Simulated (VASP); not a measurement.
# Cs (Fd-3m) in VASP: further runs

Cs is run at these levels: PBEsol; tasks: single point, relaxation of cell and atoms.

All numbers are computed with VASP 6.6.1; they aren't measurements. Logs are shortened: lines on timing, memory, paths and dates and some standing lists are left out, and cuts for length are marked.

### 1 The cell of the first run

It takes space group Fd-3m (No. 227, cubic). Conventional cell: a = 11.102 Å, b = 11.102 Å, c = 11.102 Å, α = 90.00°, β = 90.00°, γ = 90.00°.

This isn't the form of Cs at room conditions, which is bcc.

### 2 Single point, PBEsol

Input file INCAR:

```
ALGO = Fast
EDIFF = 1E-6
ENCUT = 520
GGA = PS
ISIF = 2
ISMEAR = 0
LASPH = T
LCHARG = F
LREAL = F
LWAVE = F
NBANDS = 16
NELM = 60
PREC = Accurate
SIGMA = 0.1
```

Input file KPOINTS:

```
k-points
0
Gamma
  10 10 10
```

Input file POSCAR:

```
Cs
1.0
    0.0000000000      5.5508447732      5.5508447732
    5.5508447732      0.0000000000      5.5508447732
    5.5508447732      5.5508447732      0.0000000000
Cs
2
Direct
    0.5000000000      0.5000000000      0.5000000000
    0.7500000000      0.7500000000      0.7500000000
```

Potentials or basis: VASP PAW PBE potentials, release 64 (Cs_sv).

On the command line:

```
> cat potpaw_PBE.64/Cs_sv/POTCAR > POTCAR
> mpirun -np 1 vasp_std > vasp.out
```

OUTCAR:

```text
EDIFF = 1E-6
   ENCUT = 520
   GGA = PS
   ISIF = 2
   ISMEAR = 0
   LASPH = T
   LREAL = F
   NELM = 60
   PREC = Accurate

 ion  position               nearest neighbor table
   1  0.500  0.500  0.500-
   2  0.750  0.750  0.750-

  LATTYP: Found a face centered cubic cell.
 ALAT       =    11.1016895464

  Lattice vectors:

 A1 = (   0.0000000000,   5.5508447732,   5.5508447732)
 A2 = (   5.5508447732,   0.0000000000,   5.5508447732)
 A3 = (   5.5508447732,   5.5508447732,   0.0000000000)

Analysis of symmetry for initial positions (statically):
=====================================================================
 Subroutine PRICEL returns:
 Original cell was already a primitive cell.

 Routine SETGRP: Setting up the symmetry group for a
 face centered cubic supercell.

 Subroutine GETGRP returns: Found 48 space group operations
 (whereof 24 operations were pure point group operations)
 out of a pool of 48 trial point group operations.

The static configuration has the point symmetry T_d .
 The point group associated with its full space group is O_h .

Analysis of symmetry for dynamics (positions and initial velocities):
=====================================================================
 Subroutine PRICEL returns:
 Original cell was already a primitive cell.

 Routine SETGRP: Setting up the symmetry group for a
 face centered cubic supercell.

 Subroutine GETGRP returns: Found 48 space group operations
 (whereof 24 operations were pure point group operations)
 out of a pool of 48 trial point group operations.

The dynamic configuration has the point symmetry T_d .
 The point group associated with its full space group is O_h .

 Subroutine INISYM returns: Found 48 space group operations
 (whereof 24 operations are pure point group operations),
 and found     1 'primitive' translations

----------------------------------------------------------------------------------------

                                     Primitive cell

  volume of cell :     342.0639

  direct lattice vectors                    reciprocal lattice vectors
     0.000000000  5.550844773  5.550844773    -0.090076379  0.090076379  0.090076379
     5.550844773  0.000000000  5.550844773     0.090076379 -0.090076379  0.090076379
     5.550844773  5.550844773  0.000000000     0.090076379  0.090076379 -0.090076379

  length of vectors
     7.850079961  7.850079961  7.850079961     0.156016866  0.156016866  0.156016866

  position of ions in fractional coordinates (direct lattice)
[... 74 lines left out ...]
   LNONCOLLINEAR =      F non collinear calculations
   LSORBIT =      F    spin-orbit coupling
   LASPH  =      T    aspherical Exc in radial PAW
   ENCUT  =  520.0 eV  38.22 Ry    6.18 a.u.  14.60 14.60 14.60*2*pi/ulx,y,z
   NELM   =     60;   NELMIN=  2; NELMDL= -5     # of ELM steps
   EDIFF  = 0.1E-05   stopping-criterion for ELM
   LREAL  =      F    real-space projection
[... 7 lines left out ...]
   TEBEG  =    0.0;   TEEND  =   0.0 temperature during run
   PSTRESS=    0.0 pullay stress
   NELECT =      18.0000    total number of electrons
   NUPDOWN=      -1.0000    fix difference up-down
   EMIN   =  10.00;   EMAX   =-10.00  energy-range for DOS
   EFERMI =   0.00;   METHOD = LEGACY
   ISMEAR =     0;   SIGMA  =   0.10  broadening in eV -4-tet -1-fermi 0-gaus
   EFERMI_NEDOS =   21; number of points for ismear=-14 and -15
   IALGO  =     68    algorithm
   IMIX   =      4    mixing-type and parameters
     AMIX     =   0.40;   BMIX     =  1.00
     AMIX_MAG =   1.60;   BMIX_MAG =  1.00
  volume/ion in A,a.u.               =     171.03      1154.18
  Fermi-wavevector in a.u.,A,eV,Ry     =   0.613475  1.159299  5.120567  0.376351
  Thomas-Fermi vector in A             =   1.670137
   LORBIT       =      0    0 simple, 1 ext, 2 COOP (PROOUT), +10 PAW based schemes
   GGA     = PS    functional components
   LHFCALC =     F    Hartree Fock is set to
   AEXX    =    0.0000 exact exchange contribution
   IVDW    =     0    specifies the selected vdW correction
   LEPSILON=     F    determine dielectric tensor
   LRPA    =     F    only Hartree local field effects (RPA)
 non-spin polarized calculation
 RMM-DIIS sequential band-by-band and
 Gauss-broadening in eV      SIGMA  =   0.10
  energy-cutoff  :      520.00
  volume of cell :      342.06
 maximum number of plane-waves:      9276
 NGX is ok and might be reduce to    60

 number of electron      17.9999997 magnetization

 Free energy of the ion-electron system (eV)
  ---------------------------------------------------
  ext. energy  EPLUGINS =         0.00000000
  ---------------------------------------------------
  free energy    TOTEN  =        -1.33611416 eV

  energy without entropy =       -1.32865033  energy(sigma->0) =       -1.33238225

 E-fermi :  -0.3012     XC(G=0):  -4.4669

 val. band max:       -0.3085968083   @ k =   0.5000   0.5000   0.0000
 cond. band min:      -0.2970142406   @ k =   0.5000   0.0000   0.0000
 fundamental gap:      0.0115825677
 Fermi energy:        -0.3011770603

 k-point     1 :       0.0000    0.0000    0.0000
  band No.  band energies     occupation
      1     -24.6523      2.00000
      2     -24.6301      2.00000
      3     -11.4820      2.00000
      4     -11.4820      2.00000
      5     -11.4820      2.00000
      6     -11.3623      2.00000
[... 433 lines left out ...]
      3     -11.5030      2.00000
      4     -11.5021      2.00000
      5     -11.4512      2.00000
      6     -11.3959      2.00000
[... 8 lines left out ...]
     15       1.3865      0.00000
     16       1.5021      0.00000

 [... further k-points ...]

------------------------ aborting loop because EDIFF is reached ----------------------------------------

  FORCE on cell =-STRESS in cart. coord.  units (eV):
  Direction    XX          YY          ZZ          XY          YZ          ZX
  --------------------------------------------------------------------------------------
  -------------------------------------------------------------------------------------
  Total        0.0023950      0.0023950      0.0023950     -0.0000000      0.0000000      0.0000000
  in kB        0.0112178      0.0112178      0.0112178     -0.0000000      0.0000000      0.0000000
  external PRESSURE =       0.0112178 kB  Pullay stress =       0.0000000 kB

 VOLUME and BASIS-vectors are now :
 -----------------------------------------------------------------------------
  energy-cutoff  :      520.00
  volume of cell :      342.06
      direct lattice vectors                 reciprocal lattice vectors
     0.000000000  5.550844773  5.550844773    -0.090076379  0.090076379  0.090076379
     5.550844773  0.000000000  5.550844773     0.090076379 -0.090076379  0.090076379
     5.550844773  5.550844773  0.000000000     0.090076379  0.090076379 -0.090076379

 POSITION                                       TOTAL-FORCE (eV/Angst)
 -----------------------------------------------------------------------------------
      5.55084      5.55084      5.55084         0.000000      0.000000      0.000000
      8.32627      8.32627      8.32627        -0.000000     -0.000000     -0.000000
 -----------------------------------------------------------------------------------
    total drift:                               -0.000000     -0.000000     -0.000000

  FREE ENERGIE OF THE ION-ELECTRON SYSTEM (eV)
  ---------------------------------------------------
  free  energy   TOTEN  =        -1.3361141636 eV

  energy  without entropy=       -1.3286503272  energy(sigma->0) =       -1.33238225
```

Run time: 4.3 min. Hardware: 1 thread of Intel Xeon 6975P-C (Granite Rapids), shared host; peak memory 0.59 GiB.

What came out:

| Property | Result |
| --- | --- |
| Free energy | -1.3361 eV |
| Pressure | 0.0 GPa |
| Band gap on the k mesh | zero (bands 9 and 10 overlap by 0.10 eV) |

Caveat: the PAW data sets were made with another functional, which shifts forces and pressure a little; spin-orbit coupling is left out, which moves the levels of the heavy elements.

### 3 Relaxation of cell and atoms, PBEsol

This run uses another cell than the first one, of 140.64 Å³/atom.

Input file INCAR:

```
  PREC = Accurate
  ENCUT = 600
  EDIFF = 1E-6
  ISMEAR = 0
  SIGMA = 0.1
  LREAL = F
  LASPH = T
  NELM = 80
  ALGO = Fast
  ISIF = 3
  LWAVE = F
  LCHARG = F
  GGA = PS
  IBRION = 2
  NSW = 100
  EDIFFG = -0.01
```

Input file KPOINTS:

```
Automatic mesh
0
Gamma
  10 10 10
```

Input file POSCAR:

```
Cs
1.0
    0.0000000000      5.2004022391      5.2004022391
    5.2004022391      0.0000000000      5.2004022391
    5.2004022391      5.2004022391      0.0000000000
Cs
2
Direct
    0.5000000000      0.5000000000      0.5000000000
    0.7500000000      0.7500000000      0.7500000000
```

Potentials or basis: VASP PAW PBE potentials, release 64 (Cs_sv).

On the command line:

```
> cat potpaw_PBE.64/Cs_sv/POTCAR > POTCAR
> mpirun -np 1 vasp_std > vasp.out
```

Wall time 44 min (1 thread of Intel Xeon 6975P-C (Granite Rapids), shared host); peak memory 0.65 GiB.

It converged, with:

```yaml
Free_energy: -1.3346 eV
Relaxed_volume: 171.63 Å³/atom
Relaxed_cell: a = 7.859 Å, b = 7.859 Å, c = 7.859 Å, α = 60.00°, β = 60.00°, γ = 60.00°
Space_group_after_relaxing_to_0.1_Å: Fd-3m (No. 227)
Energy_gained_by_relaxing: 17.3 meV/atom
Ionic_steps: 7
Pressure_after_relaxing: 0.0 GPa
Band_gap_on_the_k_mesh: zero (bands 9 and 10 overlap by 0.10 eV)
```

Step by step:
```tsv
step	energy change (eV)	largest force (eV/Å)	pressure (GPa)	volume (Å³)
1	0.0000	0.0000	0.20	281.28
2	-0.0082	0.0000	0.17	288.42
3	-0.0259	0.0000	0.09	310.57
4	-0.0319	0.0000	-0.02	358.21
5	-0.0344	0.0000	-0.01	348.10
6	-0.0343	0.0000	0.01	337.26
7	-0.0345	0.0000	0.00	343.25
```

Final structure:
```
Cs
1.0
     0.00000    5.55728    5.55728
     5.55728    0.00000    5.55728
     5.55728    5.55728    0.00000
Cs
2
Direct
  0.50000 0.50000 0.50000
  0.75000 0.75000 0.75000
```

Levels at points of the mesh, in eV from the Fermi level:
```
           k point  band 5  band 6  band 7  band 8  band 9  band 10  band 11  band 12  band 13
(0.00, 0.00, 0.00)  -11.18  -11.06  -11.06  -11.06   -1.39     1.31     1.31     1.35     1.35
(0.50, 0.00, 0.00)  -11.18  -11.07  -11.05  -11.05   -0.59     0.01     1.10     1.10     1.26
(0.50, 0.50, 0.00)  -11.12  -11.12  -11.04  -11.04   -0.01    -0.01     0.61     0.61     1.48
```

Caveat: the volume moved by over 15 % at a fixed basis, so the end points are rough; the PAW data sets were made with another functional, which shifts forces and pressure a little; spin-orbit coupling is left out, which moves the levels of the heavy elements.
